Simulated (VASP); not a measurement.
Write the native input for VASP 6.6.1 that does the following.

```yaml
Task: single point
Functional: PBE
Potentials_or_basis: VASP PAW PBE potentials, release 64 (Se, Pt)
Cutoff: 400 eV
k_mesh: 12 × 12 × 1
Occupations: gaussian, width 0.03 eV
Spin: non-collinear spin, zero start, spin-orbit coupling
Starting_moments: "[[0.0, 0.0, 0.0], [0.0, 0.0, 0.0], [0.0, 0.0, 0.0]] μB"
Dipole_correction: yes
Further_INCAR_settings: ALGO = Normal; EDIFF = 1e-06; NBANDS = 35; NELMDL = -8
```

The structure of PtSe2 lies in POSCAR:

```
PtSe2
1.0
    3.6837148648      0.0000000000      0.0000000000
   -1.8418574324      3.1901906532      0.0000000000
    0.0000000000      0.0000000000     18.6496797159
Se Pt
2 1
Direct
    0.3333333333      0.6666666667      0.4289617903
    0.6666666667      0.3333333333      0.5710382097
    0.0000000000      0.0000000000      0.5000000000
```

These files were run (other wordings do the same):

INCAR

```
  ALGO = Normal
  DIPOL = 0.5 0.5 0.500
  EDIFF = 1E-6
  ENCUT = 400
  GGA = PE
  GGA_COMPAT = False
  IDIPOL = 3
  ISIF = 2
  ISMEAR = 0
  LASPH = True
  LCHARG = False
  LDIPOL = True
  LMAXMIX = 4
  LNONCOLLINEAR = True
  LORBIT = 11
  LORBMOM = True
  LREAL = False
  LSORBIT = True
  LWAVE = False
  MAGMOM = 0 0 0 0 0 0 0 0 0
  NBANDS = 35
  NELM = 200
  NELMDL = -8
  PREC = Accurate
  SIGMA = 0.03
```

KPOINTS

```
k-points
0
Gamma
  12 12 1
```

Potentials or basis: VASP PAW PBE potentials, release 64 (Se, Pt).

Launch:

```sh
$ cat potpaw_PBE.64/Se/POTCAR potpaw_PBE.64/Pt/POTCAR > POTCAR
$ mpirun -np 1 vasp_ncl > vasp.out
```

Results of the run:

```json
{
 "Largest force": "0.262 eV/Å",
 "Net moment": "0.00 μB per cell",
 "Valence electrons inside the program's atomic spheres": "Se 3.80; Pt 9.40"
}
```

Run time: 8.4 min on 1 thread of Oxide Virtual Turin-like Processor, on a shared host, peak memory 0.58 GiB.
